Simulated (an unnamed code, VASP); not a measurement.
## One calculation of HC6, two programs

The input INCAR:

```
PREC = Accurate ; ENCUT = 520
EDIFF = 1E-6 ; ISMEAR = 0
SIGMA = 0.1 ; LREAL = F
LASPH = T ; NELM = 120
ALGO = Normal ; ISIF = 2
LWAVE = F ; LCHARG = F
LDIPOL = T ; IDIPOL = 3
DIPOL = 0.5 0.5 0.314 ; GGA = PE
NBANDS = 38 ; GGA_COMPAT = F
NELMDL = -8
```

File KPOINTS:

```
regular mesh
0
Gamma
  6 3 1
```

POSCAR

```
HC6
1.0
    4.9326910638      0.0000000000      0.0000000000
    0.0000000000      8.5222964205      0.0000000000
    0.0000000000      0.0000000000     22.9416055954
C H
12 2
Direct
    0.0000000000      0.0000000000      0.1743557130
    0.5000000000      0.0000000000      0.1743557130
    0.2500000000      0.0000000000      0.2053898368
    0.7500000000      0.0000000000      0.2053898368
    0.2500000000      0.0000000000      0.2674580844
    0.7500000000      0.0000000000      0.2674580844
    0.0000000000      0.0000000000      0.2977124344
    0.5000000000      0.0000000000      0.2977124344
    0.0000000000      0.0000000000      0.3626190265
    0.5000000000      0.0000000000      0.3626190265
    0.2500000000      0.0000000000      0.3897550046
    0.7500000000      0.0000000000      0.3897550046
    0.0591130438      1.0000000000      0.5030862181
    0.1908869562      1.0000000000      0.5030862181
```

Input for the unnamed code:

```yaml
crystal:
  lattice:
    - [4.9326910638, 0.0, 0.0]
    - [0.0, 8.5222964205, 0.0]
    - [0.0, 0.0, 22.9416055954]
  atoms:
    - { symbol: C, position: [0.0, 0.0, 0.174355713] }
    - { symbol: C, position: [0.5, 0.0, 0.174355713] }
    - { symbol: C, position: [0.25, 0.0, 0.2053898368] }
    - { symbol: C, position: [0.75, 0.0, 0.2053898368] }
    - { symbol: C, position: [0.25, 0.0, 0.2674580844] }
    - { symbol: C, position: [0.75, 0.0, 0.2674580844] }
    - { symbol: C, position: [0.0, 0.0, 0.2977124344] }
    - { symbol: C, position: [0.5, 0.0, 0.2977124344] }
    - { symbol: C, position: [0.0, 0.0, 0.3626190265] }
    - { symbol: C, position: [0.5, 0.0, 0.3626190265] }
    - { symbol: C, position: [0.25, 0.0, 0.3897550046] }
    - { symbol: C, position: [0.75, 0.0, 0.3897550046] }
    - { symbol: H, position: [0.0591130438, 1.0, 0.5030862181] }
    - { symbol: H, position: [0.1908869562, 1.0, 0.5030862181] }
basis:
  ecutwfc: 420
kpoints:
  mp_grid: { grid: [6, 3, 1] }
hamiltonian:
  xc: pbe
  pseudopotentials: { kind: paw, paw: { folder: soft_1 } }
scf:
  occupations: { method: gaussian, width: 0.1 }
output:
  forces: true
  eigenvalues: true
  write_density: true
  write_potential: true
  elf: true
  volumetric_format: npy
efield:
  axis: 3
  dipole_correction: true
  ramp_width: 0.04
```

Alike in both runs: task single point; functional PBE; k mesh 6 × 3 × 1; occupations gaussian, width 0.1 eV; no spin polarisation.

|  | VASP | unnamed code |
| --- | --- | --- |
| version | VASP 6.6.1 | unnamed code |
| potentials or method | VASP PAW PBE potentials, release 64 (C, H) | scalar-relativistic, plane waves, PAW |
| plane-wave cutoff (eV) | 520 | 420 |
| valence electrons in the cell | 50 | 50 |

The unnamed code gave:

* gap on the k mesh at the Fermi level (eV): 0.07
* least direct gap on the mesh (eV): 0.07
* rms of the force components (eV/Å): 1.394

Task: Estimate VASP's values.

Result: gap on the k mesh at the Fermi level (eV): 0.07; least direct gap on the mesh (eV): 0.07; rms of the force components (eV/Å): 1.396.

Atom by atom the forces differ by 0.016 eV/Å (rms over components). The unnamed code's warnings: xc potential rough in thin density.

Cost of the runs:

|  | unnamed code | VASP |
| --- | --- | --- |
| wall time | 54 s | not given |
| run on | 1 thread | 1 core |
| processor | Arm Neoverse V2 | virtual AMD Turin |
| launch command | `dft run input.yaml --threads 1 --pin off --max-ram 3072MiB --backend cpu --events-out ev --progress --plain --runs-dir out` | `mpirun -np 1 vasp_std > vasp.out` |

Each run was timed once on a host shared with other jobs, which can slow it. A run may also have computed things that aren't shown. The unnamed code was a development build. These times show the scale of the cost.
